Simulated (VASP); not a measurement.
# Rb (C2/m) in VASP: single point with PBE

Aim: the single point of Rb with PBE.

All numbers are computed with VASP 6.6.1; they aren't measurements. Logs are shortened: lines on timing, memory, paths and dates and some standing lists are left out, and cuts for length are marked.

### 1 The cell of the first run

Symmetry: C2/m, No. 12, monoclinic system. The conventional cell has a = 7.458 Å, b = 5.843 Å, c = 5.514 Å, α = 90.00°, β = 130.27°, γ = 90.00°.

### 2 Single point, PBE (strained)

File INCAR:

```
SYSTEM = Rb
ALGO = Fast ; EDIFF = 1E-6
ENCUT = 520 ; GGA = PE
ISIF = 2 ; ISMEAR = 0
LASPH = .True. ; LCHARG = .False.
LREAL = .False. ; LWAVE = .False.
NBANDS = 10 ; NELM = 60
PREC = Accurate ; SIGMA = 0.1
```

File KPOINTS:

```
k-points
0
Gamma
  10 10 10
  0 0 0
```

File POSCAR:

```
Rb
1.0
   -2.9213622384      3.0248227277      2.9296349673
    2.9213622384     -2.6971213042      2.5750935440
    2.9213622384      2.6971213042     -2.5750935440
Rb
1
Direct
    0.0000000000      0.0000000000      0.0000000000
```

Potentials or basis: VASP PAW PBE potentials, release 64 (Rb_sv).

Run with:

```console
cat potpaw_PBE.64/Rb_sv/POTCAR > POTCAR
mpirun -np 1 vasp_std > vasp.out
```

OUTCAR:

```text
SYSTEM = Rb
   EDIFF = 1E-6
   ENCUT = 520
   GGA = PE
   ISIF = 2
   ISMEAR = 0
   LASPH = .True.
   LREAL = .False.
   NELM = 60
   PREC = Accurate

 ion  position               nearest neighbor table
   1  0.000  0.000  0.000-

  LATTYP: Found a base centered monoclinic cell.
 ALAT       =     7.4580346178
 B/A-ratio  =     0.7834134294
 C/A-ratio  =     0.7394004382
 COS(beta)  =    -0.6463537632

  Lattice vectors:

 A1 = (   2.9213622384,   2.6971213042,  -2.5750935440)
 A2 = (  -2.9213622384,   2.6971213042,  -2.5750935440)
 A3 = (   0.0000000000,   0.3277014235,   5.5047285113)

Analysis of symmetry for initial positions (statically):
=====================================================================
 Subroutine PRICEL returns:
 Original cell was already a primitive cell.

 Routine SETGRP: Setting up the symmetry group for a
 base centered monoclinic supercell.

 Subroutine GETGRP returns: Found  4 space group operations
 (whereof  4 operations were pure point group operations)
 out of a pool of  4 trial point group operations.

The static configuration has the point symmetry C_2h.

Analysis of symmetry for dynamics (positions and initial velocities):
=====================================================================
 Subroutine PRICEL returns:
 Original cell was already a primitive cell.

 Routine SETGRP: Setting up the symmetry group for a
 base centered monoclinic supercell.

 Subroutine GETGRP returns: Found  4 space group operations
 (whereof  4 operations were pure point group operations)
 out of a pool of  4 trial point group operations.

The dynamic configuration has the point symmetry C_2h.

 Subroutine INISYM returns: Found  4 space group operations
 (whereof  4 operations are pure point group operations),
 and found     1 'primitive' translations

----------------------------------------------------------------------------------------

                                     Primitive cell

  volume of cell :      91.6769

  direct lattice vectors                    reciprocal lattice vectors
    -2.921362238  3.024822728  2.929634967     0.000000000  0.164115051  0.171892086
     2.921362238 -2.697121304  2.575093544     0.171153030 -0.011297761  0.182334568
     2.921362238  2.697121304 -2.575093544     0.171153030  0.175412812 -0.010442482

  length of vectors
     5.125102038  4.737080052  4.737080052     0.237656557  0.250333565  0.245299939

  position of ions in fractional coordinates (direct lattice)
     0.000000000  0.000000000  0.000000000

  ion indices of the primitive-cell ions
   primitive index   ion index
                 1           1

----------------------------------------------------------------------------------------

 KPOINTS: k-points

Automatic generation of k-mesh.
 Grid dimensions read from file:
 generate k-points for:   10   10   10

 Generating k-lattice:

  Cartesian coordinates                     Fractional coordinates (reciprocal lattice)
     0.000000000  0.016411505  0.017189209     0.100000000 -0.000000000  0.000000000
     0.017115303 -0.001129776  0.018233457    -0.000000000  0.100000000  0.000000000
     0.017115303  0.017541281 -0.001044248    -0.000000000  0.000000000  0.100000000

  Length of vectors
     0.023765656  0.025033356  0.024529994

  Shift w.r.t. Gamma in fractional coordinates (k-lattice)
     0.000000000  0.000000000  0.000000000

 Subroutine IBZKPT returns following result:
 ===========================================

 Found    282 irreducible k-points:

 Following reciprocal coordinates:
            Coordinates               Weight
  0.000000  0.000000  0.000000      1.000000
  0.100000  0.000000 -0.000000      2.000000
  0.200000  0.000000 -0.000000      2.000000
  0.300000 -0.000000  0.000000      2.000000
  0.400000  0.000000 -0.000000      2.000000
  0.500000  0.000000 -0.000000      1.000000
[... 16 lines left out ...]
 -0.400000  0.200000  0.000000      4.000000
 -0.300000  0.200000 -0.000000      4.000000
 [... further k-points ...]
   k-points           NKPTS =    282   k-points in BZ     NKDIM =    282   number of bands    NBANDS=     10
   number of dos      NEDOS =    301   number of ions     NIONS =      1
   total plane-waves  NPLWV =  51840
   dimension x,y,z NGX =    40 NGY =   36 NGZ =   36
   dimension x,y,z NGXF=    80 NGYF=   72 NGZF=   72
   ions per type =               1
   NGX,Y,Z   is equivalent  to a cutoff of  12.98, 12.63, 12.63 a.u.
   NGXF,Y,Z  is equivalent  to a cutoff of  25.95, 25.27, 25.27 a.u.
 SYSTEM =  Rb
   PREC   = accura    normal or accurate (medium, high low for compatibility)
   ISTART =      0    job   : 0-new  1-cont  2-samecut
   ICHARG =      2    charge: 1-file 2-atom 10-const
   ISPIN  =      1    spin polarized calculation?
   LNONCOLLINEAR =      F non collinear calculations
   LSORBIT =      F    spin-orbit coupling
   LASPH  =      T    aspherical Exc in radial PAW
   ENCUT  =  520.0 eV  38.22 Ry    6.18 a.u.   9.53  8.81  8.81*2*pi/ulx,y,z
   NELM   =     60;   NELMIN=  2; NELMDL= -5     # of ELM steps
   EDIFF  = 0.1E-05   stopping-criterion for ELM
   LREAL  =      F    real-space projection
   EDIFFG = 0.1E-04   stopping-criterion for IOM
   NSW    =      0    number of steps for IOM
   IBRION =     -1    ionic relax: 0-MD 1-quasi-New 2-CG
   NFREE  =      0    steps in history (QN), initial steepest desc. (CG)
   ISIF   =      2    stress and relaxation
   ISYM   =      2    0-nonsym 1-usesym 2-fastsym
   POTIM  = 0.5000    time-step for ionic-motion
   TEBEG  =    0.0;   TEEND  =   0.0 temperature during run
   PSTRESS=    0.0 pullay stress
   NELECT =       9.0000    total number of electrons
   NUPDOWN=      -1.0000    fix difference up-down
   EMIN   =  10.00;   EMAX   =-10.00  energy-range for DOS
   EFERMI =   0.00;   METHOD = LEGACY
   ISMEAR =     0;   SIGMA  =   0.10  broadening in eV -4-tet -1-fermi 0-gaus
   EFERMI_NEDOS =   21; number of points for ismear=-14 and -15
   IALGO  =     68    algorithm
   IMIX   =      4    mixing-type and parameters
     AMIX     =   0.40;   BMIX     =  1.00
     AMIX_MAG =   1.60;   BMIX_MAG =  1.00
  volume/ion in A,a.u.               =      91.68       618.67
  Fermi-wavevector in a.u.,A,eV,Ry     =   0.755212  1.427144  7.760021  0.570345
  Thomas-Fermi vector in A             =   1.853055
   LORBIT       =      0    0 simple, 1 ext, 2 COOP (PROOUT), +10 PAW based schemes
   GGA     = PE    functional components
   LHFCALC =     F    Hartree Fock is set to
   AEXX    =    0.0000 exact exchange contribution
   IVDW    =     0    specifies the selected vdW correction
   LEPSILON=     F    determine dielectric tensor
   LRPA    =     F    only Hartree local field effects (RPA)
 non-spin polarized calculation
 RMM-DIIS sequential band-by-band and
 Gauss-broadening in eV      SIGMA  =   0.10
  energy-cutoff  :      520.00
  volume of cell :       91.68
 maximum number of plane-waves:      2492
 NGX is ok and might be reduce to    40

 number of electron       9.0000000 magnetization

 Free energy of the ion-electron system (eV)
  ---------------------------------------------------
  ext. energy  EPLUGINS =         0.00000000
  ---------------------------------------------------
  free energy    TOTEN  =        -0.92971272 eV

  energy without entropy =       -0.92452204  energy(sigma->0) =       -0.92711738

 E-fermi :   0.0034     XC(G=0):  -5.4478

 val. band max:       -0.0009866795   @ k =   0.1000   0.5000   0.2000
 cond. band min:       0.0089200980   @ k =  -0.2000   0.4000   0.2000
 fundamental gap:      0.0099067775
 Fermi energy:         0.0034058020

 k-point     1 :       0.0000    0.0000    0.0000
  band No.  band energies     occupation
      1     -28.9217      2.00000
      2     -12.9686      2.00000
      3     -12.9615      2.00000
      4     -12.9580      2.00000
      5      -1.9650      2.00000
      6       3.3356      0.00000
      7       3.5588      0.00000
      8       3.9025      0.00000
      9       4.4689      0.00000
     10       5.0258      0.00000

 k-point     2 :       0.1000    0.0000   -0.0000
  band No.  band energies     occupation
      1     -28.9215      2.00000
      2     -12.9755      2.00000
      3     -12.9633      2.00000
      4     -12.9585      2.00000
      5      -1.8589      2.00000
      6       3.2223      0.00000
      7       3.2397      0.00000
      8       3.9875      0.00000
      9       4.4932      0.00000
     10       4.9768      0.00000

 k-point     3 :       0.2000    0.0000   -0.0000
  band No.  band energies     occupation
      1     -28.9209      2.00000
      2     -12.9935      2.00000
      3     -12.9680      2.00000
      4     -12.9595      2.00000
      5      -1.5490      2.00000
      6       2.5677      0.00000
      7       2.9667      0.00000
      8       4.2573      0.00000
      9       4.5780      0.00000
     10       5.0035      0.00000

 k-point     4 :       0.3000   -0.0000    0.0000
  band No.  band energies     occupation
      1     -28.9201      2.00000
      2     -13.0154      2.00000
      3     -12.9739      2.00000
      4     -12.9608      2.00000
      5      -1.0620      2.00000
      6       1.8327      0.00000
      7       2.7112      0.00000
      8       4.7064      0.00000
      9       4.7513      0.00000
     10       5.0144      0.00000
[... 222 lines left out ...]
 k-point    22 :       0.5000    0.2000    0.0000
  band No.  band energies     occupation
      1     -28.9186      2.00000
      2     -13.0255      2.00000
      3     -13.0010      2.00000
      4     -12.9668      2.00000
      5      -0.1643      1.98228
      6       1.3018      0.00000
      7       2.1245      0.00000
      8       4.2399      0.00000
      9       4.7357      0.00000
     10       5.3908      0.00000

 k-point    23 :      -0.4000    0.2000    0.0000
  band No.  band energies     occupation
      1     -28.9191      2.00000
      2     -13.0176      2.00000
      3     -12.9920      2.00000
      4     -12.9643      2.00000
      5      -0.7656      2.00000
      6       1.8996      0.00000
      7       2.3688      0.00000
      8       4.4854      0.00000
      9       4.5521      0.00000
     10       5.1493      0.00000

 k-point    24 :      -0.3000    0.2000   -0.0000
  band No.  band energies     occupation
      1     -28.9197      2.00000
      2     -13.0071      2.00000
      3     -12.9820      2.00000
      4     -12.9613      2.00000
      5      -1.2306      2.00000
      6       2.3509      0.00000
      7       2.8013      0.00000
      8       4.3130      0.00000
      9       4.4422      0.00000
     10       4.9730      0.00000

 [... further k-points ...]

------------------------ aborting loop because EDIFF is reached ----------------------------------------

  FORCE on cell =-STRESS in cart. coord.  units (eV):
  Direction    XX          YY          ZZ          XY          YZ          ZX
  --------------------------------------------------------------------------------------
  -------------------------------------------------------------------------------------
  Total        0.0170311     -0.0149156     -0.0094259      0.0000000     -0.1052828     -0.0000000
  in kB        0.2976406     -0.2606693     -0.1647308      0.0000000     -1.8399588     -0.0000000
  external PRESSURE =      -0.0425865 kB  Pullay stress =       0.0000000 kB

 VOLUME and BASIS-vectors are now :
 -----------------------------------------------------------------------------
  energy-cutoff  :      520.00
  volume of cell :       91.68
      direct lattice vectors                 reciprocal lattice vectors
    -2.921362238  3.024822728  2.929634967     0.000000000  0.164115051  0.171892086
     2.921362238 -2.697121304  2.575093544     0.171153030 -0.011297761  0.182334568
     2.921362238  2.697121304 -2.575093544     0.171153030  0.175412812 -0.010442482

 POSITION                                       TOTAL-FORCE (eV/Angst)
 -----------------------------------------------------------------------------------
      0.00000      0.00000      0.00000        -0.000000      0.000000     -0.000000
 -----------------------------------------------------------------------------------
    total drift:                                0.000000     -0.000000     -0.000000

  FREE ENERGIE OF THE ION-ELECTRON SYSTEM (eV)
  ---------------------------------------------------
  free  energy   TOTEN  =        -0.9297127191 eV

  energy  without entropy=       -0.9245220352  energy(sigma->0) =       -0.92711738
```

It took 2.2 min on 1 thread of Intel Xeon Platinum 8488C (Sapphire Rapids), shared host; peak memory 0.39 GiB.

Results:

| Quantity | Value |
| --- | --- |
| Free energy | -0.9297 eV |
| Pressure | 0.0 GPa |
| Band gap on the k mesh | zero (an odd number of electrons rules out a gap without spin polarisation) |

Caveat: the cell differs from its parent crystal (strained).
